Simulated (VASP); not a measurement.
# CuO2 (Fm-3m) in VASP: relaxation of cell and atoms with r2SCAN

Aim: the relaxation of cell and atoms of CuO2 with r2SCAN.

Everything below comes from runs of VASP 6.6.1. Logs are shortened: lines on timing, memory, paths and dates and some standing lists are left out, and cuts for length are marked.

## 1. The cell of the first run

Symmetry: Fm-3m, No. 225, cubic system. The conventional cell has a = 4.823 Å, b = 4.823 Å, c = 4.823 Å, α = 90.00°, β = 90.00°, γ = 90.00°. Cu (site symmetry m-3m) has 8 O at 2.09 Å within 2.8 Å. Within 2.8 Å of O (site symmetry -43m) lie 4 Cu at 2.09 Å and 6 O at 2.41 Å.

## 2. Relaxation of cell and atoms, r2SCAN, collinear spin, ferromagnetic start

Contents of POSCAR:

```
CuO2
1.0
    0.0000000000      2.4116437143      2.4116437143
    2.4116437143      0.0000000000      2.4116437143
    2.4116437143      2.4116437143      0.0000000000
Cu O
1 2
Direct
    0.0000000000      0.0000000000      0.0000000000
    0.7500000000      0.7500000000      0.7500000000
    0.2500000000      0.2500000000      0.2500000000
```

Contents of INCAR.step1:

```
SYSTEM = CuO2
PREC = Accurate ; ENCUT = 660
ISMEAR = 0 ; SIGMA = 0.1
LREAL = .False. ; LASPH = .True.
NELM = 200 ; ISPIN = 2
MAGMOM = 1.02 1.14 1.14 ; LMAXMIX = 4
GGA = PE ; ALGO = Normal
EDIFF = 1E-5 ; LWAVE = .True.
LCHARG = .False. ; GGA_COMPAT = .False.
IBRION = 2 ; ISIF = 3
EDIFFG = -0.005 ; NELMIN = 4
NSW = 100 ; KPAR = 4
```

Contents of INCAR.step2:

```
SYSTEM = CuO2
PREC = Accurate ; ENCUT = 660
EDIFF = 1E-7 ; ISMEAR = 0
SIGMA = 0.1 ; LREAL = .False.
LASPH = .True. ; NELM = 200
ALGO = Normal ; ISIF = 3
LWAVE = .False. ; LCHARG = .False.
ISPIN = 2 ; MAGMOM = 1.02 1.14 1.14
LORBIT = 11 ; LMAXMIX = 4
METAGGA = R2SCAN ; LMIXTAU = .True.
IBRION = 2 ; NSW = 100
EDIFFG = -0.01 ; ISTART = 1
GGA_COMPAT = .False. ; NELMIN = 4
KPAR = 4
```

Contents of KPOINTS:

```
Automatic mesh
0
Gamma
  16 16 16
  0 0 0
```

Potentials or basis: VASP PAW PBE potentials, release 64 (Cu, O).

On the command line:

```sh
cat potpaw_PBE.64/Cu/POTCAR potpaw_PBE.64/O/POTCAR > POTCAR
cp INCAR.step1 INCAR
mpirun -np 4 vasp_std > vasp.out
cp INCAR.step2 INCAR
mpirun -np 4 vasp_std > vasp.out
```

OUTCAR:

```text
SYSTEM = CuO2
   PREC = Accurate
   ENCUT = 660
   EDIFF = 1E-7
   ISMEAR = 0
   LREAL = .False.
   LASPH = .True.
   NELM = 200
   ISIF = 3
   ISPIN = 2
   LORBIT = 11
   METAGGA = R2SCAN
   IBRION = 2
   NSW = 100
   EDIFFG = -0.01
   ISTART = 1
   NELMIN = 4

 ion  position               nearest neighbor table
   1  0.000  0.000  0.000-   2 2.09   2 2.09   2 2.09   2 2.09   3 2.09   3 2.09   3 2.09   3 2.09

   2  0.750  0.750  0.750-   1 2.09   1 2.09   1 2.09   1 2.09
   3  0.250  0.250  0.250-   1 2.09   1 2.09   1 2.09   1 2.09

  LATTYP: Found a face centered cubic cell.
 ALAT       =     4.8232874286

  Lattice vectors:

 A1 = (   0.0000000000,   2.4116437143,   2.4116437143)
 A2 = (   2.4116437143,   0.0000000000,   2.4116437143)
 A3 = (   2.4116437143,   2.4116437143,   0.0000000000)

Analysis of symmetry for initial positions (statically):
=====================================================================
 Subroutine PRICEL returns:
 Original cell was already a primitive cell.

 Routine SETGRP: Setting up the symmetry group for a
 face centered cubic supercell.

 Subroutine GETGRP returns: Found 48 space group operations
 (whereof 48 operations were pure point group operations)
 out of a pool of 48 trial point group operations.

The static configuration has the point symmetry O_h .

Analysis of symmetry for dynamics (positions and initial velocities):
=====================================================================
 Subroutine PRICEL returns:
 Original cell was already a primitive cell.

 Routine SETGRP: Setting up the symmetry group for a
 face centered cubic supercell.

 Subroutine GETGRP returns: Found 48 space group operations
 (whereof 48 operations were pure point group operations)
 out of a pool of 48 trial point group operations.

The dynamic configuration has the point symmetry O_h .

Analysis of structural, dynamic, and magnetic symmetry:
=====================================================================
 Subroutine PRICEL returns:
 Original cell was already a primitive cell.

 Routine SETGRP: Setting up the symmetry group for a
 face centered cubic supercell.

 Subroutine GETGRP returns: Found 48 space group operations
 (whereof 48 operations were pure point group operations)
 out of a pool of 48 trial point group operations.

The overall configuration has the point symmetry O_h .

 Subroutine INISYM returns: Found 48 space group operations
 (whereof 48 operations are pure point group operations),
 and found     1 'primitive' translations

----------------------------------------------------------------------------------------

                                     Primitive cell

  volume of cell :      28.0524

  direct lattice vectors                    reciprocal lattice vectors
     0.000000000  2.411643714  2.411643714    -0.207327474  0.207327474  0.207327474
     2.411643714  0.000000000  2.411643714     0.207327474 -0.207327474  0.207327474
     2.411643714  2.411643714  0.000000000     0.207327474  0.207327474 -0.207327474

  length of vectors
     3.410579248  3.410579248  3.410579248     0.359101719  0.359101719  0.359101719

  position of ions in fractional coordinates (direct lattice)
     0.000000000  0.000000000  0.000000000
     0.750000000  0.750000000  0.750000000
     0.250000000  0.250000000  0.250000000

  ion indices of the primitive-cell ions
   primitive index   ion index
                 1           1
                 2           2
                 3           3

----------------------------------------------------------------------------------------

 KPOINTS: Automatic mesh

Automatic generation of k-mesh.
 Grid dimensions read from file:
 generate k-points for:   16   16   16

 Generating k-lattice:

  Cartesian coordinates                     Fractional coordinates (reciprocal lattice)
    -0.012957967  0.012957967  0.012957967     0.062500000  0.000000000  0.000000000
     0.012957967 -0.012957967  0.012957967     0.000000000  0.062500000  0.000000000
     0.012957967  0.012957967 -0.012957967     0.000000000  0.000000000  0.062500000

  Length of vectors
     0.022443857  0.022443857  0.022443857

  Shift w.r.t. Gamma in fractional coordinates (k-lattice)
     0.000000000  0.000000000  0.000000000

 Subroutine IBZKPT returns following result:
 ===========================================

 Found    145 irreducible k-points:

 Following reciprocal coordinates:
            Coordinates               Weight
  0.000000  0.000000  0.000000      1.000000
  0.062500  0.000000  0.000000      8.000000
  0.125000  0.000000  0.000000      8.000000
  0.187500  0.000000  0.000000      8.000000
  0.250000  0.000000  0.000000      8.000000
  0.312500  0.000000  0.000000      8.000000
[... 16 lines left out ...]
 -0.125000  0.062500  0.000000     24.000000
 -0.062500  0.062500  0.000000     12.000000
 [... further k-points ...]
   k-points           NKPTS =    145   k-points in BZ     NKDIM =    145   number of bands    NBANDS=     17
   number of dos      NEDOS =    301   number of ions     NIONS =      3
   total plane-waves  NPLWV =  27000
   dimension x,y,z NGX =    30 NGY =   30 NGZ =   30
   dimension x,y,z NGXF=    60 NGYF=   60 NGZF=   60
   ions per type =               1   2
   NGX,Y,Z   is equivalent  to a cutoff of  14.62, 14.62, 14.62 a.u.
   NGXF,Y,Z  is equivalent  to a cutoff of  29.25, 29.25, 29.25 a.u.
 SYSTEM =  CuO2
   PREC   = accura    normal or accurate (medium, high low for compatibility)
   ISTART =      1    job   : 0-new  1-cont  2-samecut
   ICHARG =      0    charge: 1-file 2-atom 10-const
   ISPIN  =      2    spin polarized calculation?
   LNONCOLLINEAR =      F non collinear calculations
   LSORBIT =      F    spin-orbit coupling
   LASPH  =      T    aspherical Exc in radial PAW
   ENCUT  =  660.0 eV  48.51 Ry    6.96 a.u.   7.14  7.14  7.14*2*pi/ulx,y,z
   NELM   =    200;   NELMIN=  4; NELMDL=  0     # of ELM steps
   EDIFF  = 0.1E-06   stopping-criterion for ELM
   LREAL  =      F    real-space projection
   EDIFFG = -.1E-01   stopping-criterion for IOM
   NSW    =    100    number of steps for IOM
   IBRION =      2    ionic relax: 0-MD 1-quasi-New 2-CG
   NFREE  =      1    steps in history (QN), initial steepest desc. (CG)
   ISIF   =      3    stress and relaxation
   ISYM   =      2    0-nonsym 1-usesym 2-fastsym
   POTIM  = 0.5000    time-step for ionic-motion
   TEBEG  =    0.0;   TEEND  =   0.0 temperature during run
   PSTRESS=    0.0 pullay stress
   NELECT =      23.0000    total number of electrons
   NUPDOWN=      -1.0000    fix difference up-down
   EMIN   =  10.00;   EMAX   =-10.00  energy-range for DOS
   EFERMI =   0.00;   METHOD = LEGACY
   ISMEAR =     0;   SIGMA  =   0.10  broadening in eV -4-tet -1-fermi 0-gaus
   EFERMI_NEDOS =   21; number of points for ismear=-14 and -15
   IALGO  =     38    algorithm
   IMIX   =      4    mixing-type and parameters
     AMIX     =   0.40;   BMIX     =  1.00
     AMIX_MAG =   1.60;   BMIX_MAG =  1.00
  volume/ion in A,a.u.               =       9.35        63.10
  Fermi-wavevector in a.u.,A,eV,Ry     =   1.532243  2.895519 31.943329  2.347768
  Thomas-Fermi vector in A             =   2.639476
   LORBIT       =     11    0 simple, 1 ext, 2 COOP (PROOUT), +10 PAW based schemes
   METAGGA = R2SCAN    functional components
   LHFCALC =     F    Hartree Fock is set to
   AEXX    =    0.0000 exact exchange contribution
   IVDW    =     0    specifies the selected vdW correction
   LEPSILON=     F    determine dielectric tensor
   LRPA    =     F    only Hartree local field effects (RPA)
 conjugate gradient relaxation of ions
 spin polarized calculation
 Gauss-broadening in eV      SIGMA  =   0.10
  energy-cutoff  :      660.00
  volume of cell :       28.05
 maximum number of plane-waves:      1106
 NGX is ok and might be reduce to    30
   NGX = 15   NGY = 15   NGZ = 15

--------------------------------------- Ionic step        1  -------------------------------------------

 number of electron      23.0000005 magnetization       2.9903592

 Free energy of the ion-electron system (eV)
  ---------------------------------------------------
  ext. energy  EPLUGINS =         0.00000000
  ---------------------------------------------------
  free energy    TOTEN  =       -22.74025711 eV

  energy without entropy =      -22.73586008  energy(sigma->0) =      -22.73805860

------------------------ aborting loop because EDIFF is reached ----------------------------------------

  FORCE on cell =-STRESS in cart. coord.  units (eV):
  Direction    XX          YY          ZZ          XY          YZ          ZX
  --------------------------------------------------------------------------------------
  -------------------------------------------------------------------------------------
  Total        0.1207333      0.1207333      0.1207333      0.0000000      0.0000000     -0.0000000
  in kB        6.8955398      6.8955398      6.8955398      0.0000000      0.0000000     -0.0000000
  external PRESSURE =       6.8955398 kB  Pullay stress =       0.0000000 kB

 VOLUME and BASIS-vectors are now :
 -----------------------------------------------------------------------------
  energy-cutoff  :      660.00
  volume of cell :       28.05
      direct lattice vectors                 reciprocal lattice vectors
     0.000000000  2.411643714  2.411643714    -0.207327474  0.207327474  0.207327474
     2.411643714  0.000000000  2.411643714     0.207327474 -0.207327474  0.207327474
     2.411643714  2.411643714  0.000000000     0.207327474  0.207327474 -0.207327474
[... 75 lines left out ...]
 POSITION                                       TOTAL-FORCE (eV/Angst)
 -----------------------------------------------------------------------------------
      0.00000      0.00000      0.00000        -0.000000     -0.000000      0.000000
      3.62108      3.62108      3.62108         0.000000     -0.000000     -0.000000
      1.20703      1.20703      1.20703        -0.000000      0.000000      0.000000
 -----------------------------------------------------------------------------------
    total drift:                                0.000000     -0.000000     -0.000000

  FREE ENERGIE OF THE ION-ELECTRON SYSTEM (eV)
  ---------------------------------------------------
  free  energy   TOTEN  =       -22.7404166720 eV

  energy  without entropy=      -22.7360827570  energy(sigma->0) =      -22.73824971

--------------------------------------- Ionic step        4  -------------------------------------------

 number of electron      23.0000006 magnetization       2.9925485

 Free energy of the ion-electron system (eV)
  ---------------------------------------------------
  ext. energy  EPLUGINS =         0.00000000
  ---------------------------------------------------
  free energy    TOTEN  =       -22.74041815 eV

  energy without entropy =      -22.73610551  energy(sigma->0) =      -22.73826183

 E-fermi :   3.5972     XC(G=0): -12.6054

 val. band max:        3.5849150345   @ k =  -0.3125   0.2500   0.0000
 cond. band min:       3.6005663389   @ k =   0.1875   0.1250   0.0000
 fundamental gap:      0.0156513044
 Fermi energy:         3.5972423082

 spin component 1

 k-point     1 :       0.0000    0.0000    0.0000
  band No.  band energies     occupation
      1     -17.7436      1.00000
      2     -14.1254      1.00000
      3      -2.7560      1.00000
      4      -2.7560      1.00000
      5      -2.7560      1.00000
      6       0.6056      1.00000
[... 9 lines left out ...]
     16      16.5811      0.00000
     17      16.5811      0.00000
[... 441 lines left out ...]
 k-point    24 :      -0.0625    0.0625    0.0000
  band No.  band energies     occupation
      1     -17.6506      1.00000
      2     -14.2299      1.00000
      3      -2.7330      1.00000
      4      -2.6716      1.00000
      5      -2.5616      1.00000
      6       0.4569      1.00000
[... 9 lines left out ...]
     16      16.8035      0.00000
     17      16.9410      0.00000

 [... further k-points ...]

 spin component 2

 k-point     1 :       0.0000    0.0000    0.0000
  band No.  band energies     occupation
      1     -15.8511      1.00000
      2     -11.5177      1.00000
      3      -1.0599      1.00000
      4      -1.0599      1.00000
      5      -1.0599      1.00000
      6       1.2481      1.00000
[... 9 lines left out ...]
     16      16.6360      0.00000
     17      16.6360      0.00000
[... 482 lines left out ...]
 POSITION                                       TOTAL-FORCE (eV/Angst)
 -----------------------------------------------------------------------------------
      2.41493      0.00000      2.41493         0.000000      0.000000      0.000000
      3.62239      3.62239      3.62239         0.000000     -0.000000     -0.000000
      1.20746      1.20746      1.20746        -0.000000     -0.000000      0.000000
 -----------------------------------------------------------------------------------
    total drift:                                0.000000     -0.000000      0.000000

  FREE ENERGIE OF THE ION-ELECTRON SYSTEM (eV)
  ---------------------------------------------------
  free  energy   TOTEN  =       -22.7404181506 eV

  energy  without entropy=      -22.7361055093  energy(sigma->0) =      -22.73826183

 reached required accuracy - stopping structural energy minimisation

 total charge

# of ion       s       p       d       tot
------------------------------------------
    1        0.332   0.411   8.979   9.721
    2        1.603   3.258   0.000   4.861
    3        1.603   3.258   0.000   4.861
--------------------------------------------------
tot          3.537   6.927   8.979  19.443

 magnetization (x)

# of ion       s       p       d       tot
------------------------------------------
    1       -0.044  -0.035   0.899   0.820
    2        0.023   0.960   0.000   0.983
    3        0.023   0.960   0.000   0.983
--------------------------------------------------
tot          0.001   1.885   0.899   2.786
```

Run time: 19 min. Hardware: 4 MPI ranks of Oxide Virtual Turin-like, shared host; peak memory 0.29 GiB.

What came out:

* Free energy: -22.7404 eV
* Relaxed volume: 9.39 Å³/atom
* Relaxed cell: a = 3.415 Å, b = 3.415 Å, c = 3.415 Å, α = 60.00°, β = 60.00°, γ = 60.00°
* Space group after relaxing (to 0.1 Å): Fm-3m (No. 225)
* Energy gained by relaxing: 0.1 meV/atom
* Ionic steps: 4
* Pressure after relaxing: 0.0 GPa
* Band gap on the k mesh: zero (filled and empty bands overlap)
* Net moment: 2.99 μB per cell
* Site moments: Cu +0.82; O +0.98 μB
* Valence electrons inside the program's atomic spheres: Cu 9.72; O 4.86

Step by step:
| step | energy change (eV) | largest force (eV/Å) | pressure (GPa) | volume (Å³) |
| --- | --- | --- | --- | --- |
| 1 | 0.0000 | 0.0000 | 0.69 | 28.05 |
| 2 | -0.0001 | 0.0000 | -0.31 | 28.22 |
| 3 | -0.0002 | 0.0000 | 0.19 | 28.14 |
| 4 | -0.0002 | 0.0000 | -0.02 | 28.17 |

Final structure:
```yaml
crystal:
  lattice:
    - [0.00000, 2.41493, 2.41493]
    - [2.41493, 0.00000, 2.41493]
    - [2.41493, 2.41493, 0.00000]
  atoms:
    - { symbol: Cu, position: [0.00000, 0.00000, 0.00000] }
    - { symbol: O, position: [0.75000, 0.75000, 0.75000] }
    - { symbol: O, position: [0.25000, 0.25000, 0.25000] }
```

Levels at points of the mesh, in eV from the Fermi level:
Spin up:
| k point | band 9 | band 10 | band 11 | band 12 | band 13 | band 14 | band 15 | band 16 | band 17 |
| --- | --- | --- | --- | --- | --- | --- | --- | --- | --- |
| (0.00, 0.00, 0.00) | -1.87 | -1.87 | -0.83 | -0.83 | -0.83 | 6.37 | 12.98 | 12.98 | 12.98 |
| (0.50, 0.00, 0.00) | -3.00 | -3.00 | -2.80 | -0.68 | -0.68 | 10.37 | 11.30 | 16.71 | 16.71 |
| (0.50, 0.50, 0.00) | -2.84 | -2.60 | -0.87 | -0.22 | -0.22 | 9.44 | 13.02 | 13.14 | 18.06 |
Spin down:
```tsv
k point	band 7	band 8	band 9	band 10	band 11	band 12	band 13	band 14
(0.00, 0.00, 0.00)	-2.35	0.66	0.66	0.66	1.53	1.53	1.53	7.17
(0.50, 0.00, 0.00)	-2.13	-1.97	-1.45	-1.45	-0.84	1.64	1.64	11.63
(0.50, 0.50, 0.00)	-2.34	-2.18	-1.85	-0.98	1.93	2.51	2.51	9.73
```

Caveat: the PAW data sets were made with another functional, which shifts forces and pressure a little; a cell with one magnetic atom can't hold antiferromagnetic order, which such compounds often take; semilocal functionals often make such compounds metallic where correlation or magnetic order opens a gap, which also shifts bond lengths. With open d or f shells a metallic result of r2SCAN can be an artefact of self-interaction; +U or a hybrid may open a gap.
